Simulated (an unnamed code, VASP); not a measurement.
# Al2InN3 in VASP and in the unnamed code

File INCAR:

```
SYSTEM = Al2InN3
PREC = Accurate
ENCUT = 520
EDIFF = 1E-6
ISMEAR = 0
SIGMA = 0.01
LREAL = .FALSE.
LASPH = .TRUE.
NELM = 80
ALGO = Normal
ISIF = 2
LWAVE = .FALSE.
LCHARG = .FALSE.
GGA = PE
NBANDS = 26
```

KPOINTS

```
Automatic mesh
0
G
  9 9 4
  0 0 0
```

Contents of POSCAR:

```
Al2InN3
1.0
    3.2543871348      0.0000000000      0.0000000000
   -1.6271935674      2.8183819325      0.0000000000
    0.0000000000      0.0000000000      8.0828443049
Al In N
2 1 3
Direct
    0.0000000000      0.0000000000     -0.0103618362
    0.6666666667      0.3333333333      0.6797713271
    0.3333333333      0.6666666667      0.3363810615
    0.6666666667      0.3333333333      0.9150980303
    0.3333333333      0.6666666667      0.6081832441
    0.0000000000      0.0000000000      0.2209281732
```

Input for the unnamed code:

```yaml
crystal:
  lattice:
    - [3.2543871348, 0.0, 0.0]
    - [-1.6271935674, 2.8183819325, 0.0]
    - [0.0, 0.0, 8.0828443049]
  atoms:
    - { symbol: Al, position: [0.0, 0.0, -0.0103618362] }
    - { symbol: Al, position: [0.6666666667, 0.3333333333, 0.6797713271] }
    - { symbol: In, position: [0.3333333333, 0.6666666667, 0.3363810615] }
    - { symbol: "N", position: [0.6666666667, 0.3333333333, 0.9150980303] }
    - { symbol: "N", position: [0.3333333333, 0.6666666667, 0.6081832441] }
    - { symbol: "N", position: [0.0, 0.0, 0.2209281732] }
kpoints:
  mp_grid: { grid: [9, 9, 4] }
hamiltonian:
  xc: pbe
scf:
  occupations: { method: fixed }
  n_extra_bands: 5
output:
  forces: true
  stress: true
  eigenvalues: true
```

Alike in both runs: task single point; functional PBE; k mesh 9 × 9 × 4; no spin polarisation.

|  | VASP | unnamed code |
| --- | --- | --- |
| version | VASP 6.6.1 | unnamed code |
| potentials or method | VASP PAW PBE potentials, release 64 (Al, In_d, N) | plane waves, PAW |
| plane-wave cutoff (eV) | 520 | 420 |
| occupations | gaussian, width 0.01 eV | fixed |
| valence electrons in the cell | 34 | 34 |

|  | VASP | unnamed code | unnamed code less VASP |
| --- | --- | --- | --- |
| gap on the k mesh at the Fermi level (eV) | 1.08 | 1.10 | +0.022 |
| pressure (GPa) | -0.1 | 0.0 | +0.07 |
| rms of the force components (eV/Å) | 0.009 | 0.001 | -0.0083 |

Atom by atom the forces differ by 0.009 eV/Å (rms over components).

Time and hardware:

- unnamed code: 2.8 s of wall time on 2 threads of an Arm Neoverse V2, started by `dft run input.yaml --threads 2 --pin off --max-ram 3686MiB --backend cpu --events-out ev --progress --plain --runs-dir out`.

Each run was timed once on a host shared with other jobs, which can slow it. A time includes anything else that the run computed. The unnamed code was a development build. These times show the scale of the cost.
